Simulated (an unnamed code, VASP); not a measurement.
## Two plane-wave programs on ScGa3

```
Sc Ga
1.0
     4.09500    0.00000    0.00000
     0.00000    4.09500    0.00000
     0.00000    0.00000    4.09500
Sc Ga
1 3
Direct
  0.00000 0.00000 0.00000
  0.00000 0.50000 0.50000
  0.50000 0.00000 0.50000
  0.50000 0.50000 0.00000
```

Alike in both runs: task relaxation of cell and atoms; functional PBEsol; k mesh 14 × 14 × 14; occupations gaussian, width 0.1 eV; no spin polarisation.

|  | VASP | unnamed code |
| --- | --- | --- |
| version | VASP 6.6.1 | unnamed code |
| potentials or method | VASP PAW PBE potentials, release 64 (Sc_sv, Ga_d) | scalar-relativistic, plane waves, PAW |
| plane-wave cutoff (eV) | 600 | 420 |
| valence electrons in the cell | 50 | 50 |

```csv
,VASP,unnamed code,unnamed code less VASP
"gap on the k mesh at the Fermi level, each at its own relaxed structure (eV)",none,none,-
relaxed volume (Å³/atom),16.58,16.56,-0.023
relaxed length of the cell vector where the two differ most in proportion (Å),4.048,4.046,-0.0019
```

VASP's potentials were made for PBE, not for PBEsol. A gap of «none» marks a metal or a gap that the smearing closes.

How long it took:

|  | VASP | unnamed code |
| --- | --- | --- |
| wall time | not given | 37 s |
| run on | 1 core | 2 threads |
| processor | Intel Xeon 6975P-C (Granite Rapids) | Arm Neoverse V1 |
| launch command | `mpirun -np 1 vasp_std > vasp.out` | `dft run input.yaml --threads 2 --pin off --max-ram 5120MiB --backend cpu --events-out ev --progress --plain --runs-dir out` |

Each run was timed once on a shared host, so it is rough. The unnamed code's time covers its whole relaxation, of 5 steps. The unnamed code was a development build.
